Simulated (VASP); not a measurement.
# Ge (Fd-3m) in VASP: single point with PBE

Aim: the single point of Ge with PBE.

Program: VASP 6.6.1. These are calculated values, not measurements. Logs are shortened: lines on timing, memory, paths and dates and some standing lists are left out, and cuts for length are marked.

**1. The cell of the first run**

It takes space group Fd-3m (No. 227, cubic). Conventional cell: a = 5.762 Å, b = 5.762 Å, c = 5.762 Å, α = 90.00°, β = 90.00°, γ = 90.00°. Ge (site symmetry -43m) has 4 Ge at 2.49 Å within 3.3 Å.

**2. Single point, PBE**

Contents of INCAR:

```
ALGO = Normal ; EDIFF = 1E-6
ENCUT = 500 ; GGA = PE
GGA_COMPAT = F ; ISIF = 2
ISMEAR = 0 ; LASPH = T
LCHARG = T ; LELF = T
LREAL = F ; LVHAR = T
LWAVE = F ; NBANDS = 21
NELM = 120 ; PREC = Accurate
SIGMA = 0.1
```

Contents of KPOINTS:

```
k-points
0
Gamma
  12 12 12
```

Contents of POSCAR:

```
Ge
1.0
    0.0000000000      2.8808467964      2.8808467964
    2.8808467964      0.0000000000      2.8808467964
    2.8808467964      2.8808467964      0.0000000000
Ge
2
Direct
    0.0000000000      0.0000000000      0.0000000000
    0.2500000000      0.2500000000      0.2500000000
```

Potentials or basis: VASP PAW PBE potentials, release 64 (Ge_d).

Launch:

```
$ cat potpaw_PBE.64/Ge_d/POTCAR > POTCAR
$ mpirun -np 1 vasp_std > vasp.out
```

OUTCAR:

```text
EDIFF = 1E-6
   ENCUT = 500
   GGA = PE
   ISIF = 2
   ISMEAR = 0
   LASPH = T
   LREAL = F
   NELM = 120
   PREC = Accurate

 ion  position               nearest neighbor table
   1  0.000  0.000  0.000-   2 2.49   2 2.49   2 2.49   2 2.49
   2  0.250  0.250  0.250-   1 2.49   1 2.49   1 2.49   1 2.49

  LATTYP: Found a face centered cubic cell.
 ALAT       =     5.7616935928

  Lattice vectors:

 A1 = (   0.0000000000,   2.8808467964,   2.8808467964)
 A2 = (   2.8808467964,   0.0000000000,   2.8808467964)
 A3 = (   2.8808467964,   2.8808467964,   0.0000000000)

Analysis of symmetry for initial positions (statically):
=====================================================================
 Subroutine PRICEL returns:
 Original cell was already a primitive cell.

 Routine SETGRP: Setting up the symmetry group for a
 face centered cubic supercell.

 Subroutine GETGRP returns: Found 48 space group operations
 (whereof 24 operations were pure point group operations)
 out of a pool of 48 trial point group operations.

The static configuration has the point symmetry T_d .
 The point group associated with its full space group is O_h .

Analysis of symmetry for dynamics (positions and initial velocities):
=====================================================================
 Subroutine PRICEL returns:
 Original cell was already a primitive cell.

 Routine SETGRP: Setting up the symmetry group for a
 face centered cubic supercell.

 Subroutine GETGRP returns: Found 48 space group operations
 (whereof 24 operations were pure point group operations)
 out of a pool of 48 trial point group operations.

The dynamic configuration has the point symmetry T_d .
 The point group associated with its full space group is O_h .

 Subroutine INISYM returns: Found 48 space group operations
 (whereof 24 operations are pure point group operations),
 and found     1 'primitive' translations

----------------------------------------------------------------------------------------

                                     Primitive cell

  volume of cell :      47.8179

  direct lattice vectors                    reciprocal lattice vectors
     0.000000000  2.880846796  2.880846796    -0.173560080  0.173560080  0.173560080
     2.880846796  0.000000000  2.880846796     0.173560080 -0.173560080  0.173560080
     2.880846796  2.880846796  0.000000000     0.173560080  0.173560080 -0.173560080

  length of vectors
     4.074132611  4.074132611  4.074132611     0.300614876  0.300614876  0.300614876

  position of ions in fractional coordinates (direct lattice)
     0.000000000  0.000000000  0.000000000
     0.250000000  0.250000000  0.250000000

  ion indices of the primitive-cell ions
   primitive index   ion index
                 1           1
                 2           2

----------------------------------------------------------------------------------------

 KPOINTS: k-points

Automatic generation of k-mesh.
 Grid dimensions read from file:
 generate k-points for:   12   12   12

 Generating k-lattice:

  Cartesian coordinates                     Fractional coordinates (reciprocal lattice)
    -0.014463340  0.014463340  0.014463340     0.083333333  0.000000000  0.000000000
     0.014463340 -0.014463340  0.014463340     0.000000000  0.083333333  0.000000000
     0.014463340  0.014463340 -0.014463340     0.000000000  0.000000000  0.083333333

  Length of vectors
     0.025051240  0.025051240  0.025051240

  Shift w.r.t. Gamma in fractional coordinates (k-lattice)
     0.000000000  0.000000000  0.000000000

 Subroutine IBZKPT returns following result:
 ===========================================

 Found     72 irreducible k-points:

 Following reciprocal coordinates:
            Coordinates               Weight
  0.000000  0.000000  0.000000      1.000000
  0.083333  0.000000  0.000000      8.000000
  0.166667  0.000000  0.000000      8.000000
  0.250000  0.000000  0.000000      8.000000
  0.333333  0.000000  0.000000      8.000000
  0.416667  0.000000  0.000000      8.000000
[... 16 lines left out ...]
  0.500000  0.166667  0.000000     24.000000
 -0.416667  0.166667  0.000000     24.000000
 [... further k-points ...]
   k-points           NKPTS =     72   k-points in BZ     NKDIM =     72   number of bands    NBANDS=     21
   number of dos      NEDOS =    301   number of ions     NIONS =      2
   total plane-waves  NPLWV =  27000
   dimension x,y,z NGX =    30 NGY =   30 NGZ =   30
   dimension x,y,z NGXF=    60 NGYF=   60 NGZF=   60
   ions per type =               2
   NGX,Y,Z   is equivalent  to a cutoff of  12.24, 12.24, 12.24 a.u.
   NGXF,Y,Z  is equivalent  to a cutoff of  24.48, 24.48, 24.48 a.u.
 SYSTEM =  unknown system
   PREC   = accura    normal or accurate (medium, high low for compatibility)
   ISTART =      0    job   : 0-new  1-cont  2-samecut
   ICHARG =      2    charge: 1-file 2-atom 10-const
   ISPIN  =      1    spin polarized calculation?
   LNONCOLLINEAR =      F non collinear calculations
   LSORBIT =      F    spin-orbit coupling
   LASPH  =      T    aspherical Exc in radial PAW
   ENCUT  =  500.0 eV  36.75 Ry    6.06 a.u.   7.43  7.43  7.43*2*pi/ulx,y,z
   NELM   =    120;   NELMIN=  2; NELMDL= -5     # of ELM steps
   EDIFF  = 0.1E-05   stopping-criterion for ELM
   LREAL  =      F    real-space projection
   EDIFFG = 0.1E-04   stopping-criterion for IOM
   NSW    =      0    number of steps for IOM
   IBRION =     -1    ionic relax: 0-MD 1-quasi-New 2-CG
   NFREE  =      0    steps in history (QN), initial steepest desc. (CG)
   ISIF   =      2    stress and relaxation
   ISYM   =      2    0-nonsym 1-usesym 2-fastsym
   POTIM  = 0.5000    time-step for ionic-motion
   TEBEG  =    0.0;   TEEND  =   0.0 temperature during run
   PSTRESS=    0.0 pullay stress
   NELECT =      28.0000    total number of electrons
   NUPDOWN=      -1.0000    fix difference up-down
   EMIN   =  10.00;   EMAX   =-10.00  energy-range for DOS
   EFERMI =   0.00;   METHOD = LEGACY
   ISMEAR =     0;   SIGMA  =   0.10  broadening in eV -4-tet -1-fermi 0-gaus
   EFERMI_NEDOS =   21; number of points for ismear=-14 and -15
   IALGO  =     38    algorithm
   IMIX   =      4    mixing-type and parameters
     AMIX     =   0.40;   BMIX     =  1.00
     AMIX_MAG =   1.60;   BMIX_MAG =  1.00
  volume/ion in A,a.u.               =      23.91       161.35
  Fermi-wavevector in a.u.,A,eV,Ry     =   1.369611  2.588190 25.522288  1.875835
  Thomas-Fermi vector in A             =   2.495471
   LORBIT       =      0    0 simple, 1 ext, 2 COOP (PROOUT), +10 PAW based schemes
   GGA     = PE    functional components
   LHFCALC =     F    Hartree Fock is set to
   AEXX    =    0.0000 exact exchange contribution
   IVDW    =     0    specifies the selected vdW correction
   LEPSILON=     F    determine dielectric tensor
   LRPA    =     F    only Hartree local field effects (RPA)
 non-spin polarized calculation
 Gauss-broadening in eV      SIGMA  =   0.10
  energy-cutoff  :      500.00
  volume of cell :       47.82
 maximum number of plane-waves:      1243
 NGX is ok and might be reduce to    30

 number of electron      27.9999979 magnetization

 Free energy of the ion-electron system (eV)
  ---------------------------------------------------
  ext. energy  EPLUGINS =         0.00000000
  ---------------------------------------------------
  free energy    TOTEN  =        -9.03577059 eV

  energy without entropy =       -9.03532439  energy(sigma->0) =       -9.03554749

 E-fermi :   4.4537     XC(G=0):  -9.6686

 val. band max:        4.3203083982   @ k =   0.0833   0.0000   0.0000
 cond. band min:       4.4746108945   @ k =   0.0000   0.0000   0.0000
 fundamental gap:      0.1543024962
 Fermi energy:         4.4536644311

 k-point     1 :       0.0000    0.0000    0.0000
  band No.  band energies     occupation
      1     -20.2715      2.00000
      2     -20.2715      2.00000
      3     -20.2715      2.00000
      4     -20.2394      2.00000
      5     -20.2394      2.00000
      6     -20.0565      2.00000
[... 13 lines left out ...]
     20      13.8127      0.00000
     21      13.8127      0.00000

 k-point     2 :       0.0833    0.0000    0.0000
  band No.  band energies     occupation
      1     -20.2751      2.00000
      2     -20.2751      2.00000
      3     -20.2705      2.00000
      4     -20.2344      2.00000
      5     -20.2344      2.00000
      6     -20.0632      2.00000
[... 13 lines left out ...]
     20      13.2849      0.00000
     21      13.2849      0.00000

 k-point     3 :       0.1667    0.0000    0.0000
  band No.  band energies     occupation
      1     -20.2816      2.00000
      2     -20.2816      2.00000
      3     -20.2677      2.00000
      4     -20.2245      2.00000
      5     -20.2245      2.00000
      6     -20.0724      2.00000
[... 13 lines left out ...]
     20      12.7522      0.00000
     21      12.7522      0.00000

 k-point     4 :       0.2500    0.0000    0.0000
  band No.  band energies     occupation
      1     -20.2871      2.00000
      2     -20.2871      2.00000
      3     -20.2638      2.00000
      4     -20.2149      2.00000
      5     -20.2149      2.00000
      6     -20.0802      2.00000
[... 13 lines left out ...]
     20      12.7222      0.00000
     21      12.7222      0.00000

 k-point     5 :       0.3333    0.0000    0.0000
  band No.  band energies     occupation
      1     -20.2906      2.00000
      2     -20.2906      2.00000
      3     -20.2598      2.00000
      4     -20.2079      2.00000
      5     -20.2079      2.00000
      6     -20.0853      2.00000
[... 13 lines left out ...]
     20      13.3150      0.00000
     21      13.3150      0.00000

 k-point     6 :       0.4167    0.0000    0.0000
  band No.  band energies     occupation
      1     -20.2924      2.00000
      2     -20.2924      2.00000
      3     -20.2568      2.00000
      4     -20.2041      2.00000
      5     -20.2041      2.00000
      6     -20.0877      2.00000
[... 13 lines left out ...]
     20      14.4077      0.00000
     21      14.4077      0.00000

 k-point     7 :       0.5000    0.0000    0.0000
  band No.  band energies     occupation
      1     -20.2929      2.00000
      2     -20.2929      2.00000
      3     -20.2557      2.00000
      4     -20.2030      2.00000
      5     -20.2030      2.00000
      6     -20.0884      2.00000
[... 13 lines left out ...]
     20      14.9184      0.00000
     21      15.4137      0.00000
[... 291 lines left out ...]
      1     -20.2887      2.00000
      2     -20.2843      2.00000
      3     -20.2719      2.00000
      4     -20.2177      2.00000
      5     -20.1950      2.00000
      6     -20.1141      2.00000
[... 13 lines left out ...]
     20      13.5359      0.00000
     21      14.2862      0.00000

 k-point    21 :       0.3333    0.1667    0.0000
  band No.  band energies     occupation
      1     -20.2972      2.00000
      2     -20.2890      2.00000
      3     -20.2617      2.00000
      4     -20.2083      2.00000
      5     -20.1854      2.00000
      6     -20.1228      2.00000
[... 13 lines left out ...]
     20      13.9993      0.00000
     21      14.5796      0.00000

 k-point    22 :       0.4167    0.1667    0.0000
  band No.  band energies     occupation
      1     -20.3035      2.00000
      2     -20.2929      2.00000
      3     -20.2505      2.00000
      4     -20.1994      2.00000
      5     -20.1816      2.00000
      6     -20.1246      2.00000
[... 13 lines left out ...]
     20      14.2902      0.00000
     21      15.3926      0.00000

 k-point    23 :       0.5000    0.1667    0.0000
  band No.  band energies     occupation
      1     -20.3070      2.00000
      2     -20.2959      2.00000
      3     -20.2411      2.00000
      4     -20.1917      2.00000
      5     -20.1846      2.00000
      6     -20.1188      2.00000
[... 13 lines left out ...]
     20      15.1304      0.00000
     21      15.4430      0.00000

 k-point    24 :      -0.4167    0.1667    0.0000
  band No.  band energies     occupation
      1     -20.3073      2.00000
      2     -20.2979      2.00000
      3     -20.2363      2.00000
      4     -20.1924      2.00000
      5     -20.1863      2.00000
      6     -20.1072      2.00000
[... 13 lines left out ...]
     20      13.9701      0.00000
     21      14.5835      0.00000

 [... further k-points ...]

------------------------ aborting loop because EDIFF is reached ----------------------------------------

  FORCE on cell =-STRESS in cart. coord.  units (eV):
  Direction    XX          YY          ZZ          XY          YZ          ZX
  --------------------------------------------------------------------------------------
  -------------------------------------------------------------------------------------
  Total       -0.0363383     -0.0363383     -0.0363383      0.0000000      0.0000000     -0.0000000
  in kB       -1.2175444     -1.2175444     -1.2175444      0.0000000      0.0000000     -0.0000000
  external PRESSURE =      -1.2175444 kB  Pullay stress =       0.0000000 kB

 VOLUME and BASIS-vectors are now :
 -----------------------------------------------------------------------------
  energy-cutoff  :      500.00
  volume of cell :       47.82
      direct lattice vectors                 reciprocal lattice vectors
     0.000000000  2.880846796  2.880846796    -0.173560080  0.173560080  0.173560080
     2.880846796  0.000000000  2.880846796     0.173560080 -0.173560080  0.173560080
     2.880846796  2.880846796  0.000000000     0.173560080  0.173560080 -0.173560080

 POSITION                                       TOTAL-FORCE (eV/Angst)
 -----------------------------------------------------------------------------------
      0.00000      0.00000      0.00000         0.000000      0.000000      0.000000
      1.44042      1.44042      1.44042        -0.000000     -0.000000     -0.000000
 -----------------------------------------------------------------------------------
    total drift:                                0.000000      0.000000      0.000000

  FREE ENERGIE OF THE ION-ELECTRON SYSTEM (eV)
  ---------------------------------------------------
  free  energy   TOTEN  =        -9.0357705857 eV

  energy  without entropy=       -9.0353243869  energy(sigma->0) =       -9.03554749
```

Wall time 96 s (1 thread of Intel Xeon (Emerald Rapids), shared host); peak memory 0.2 GiB.

What came out:

```
Free energy            : -9.0358 eV
Pressure               : -0.1 GPa
Band gap on the k mesh : zero (filled and empty bands touch)
```

Caveat: semilocal functionals underestimate gaps, and a narrow one can read as zero.

The gap in the log of VASP goes by the Fermi energy; the results here count the filled bands.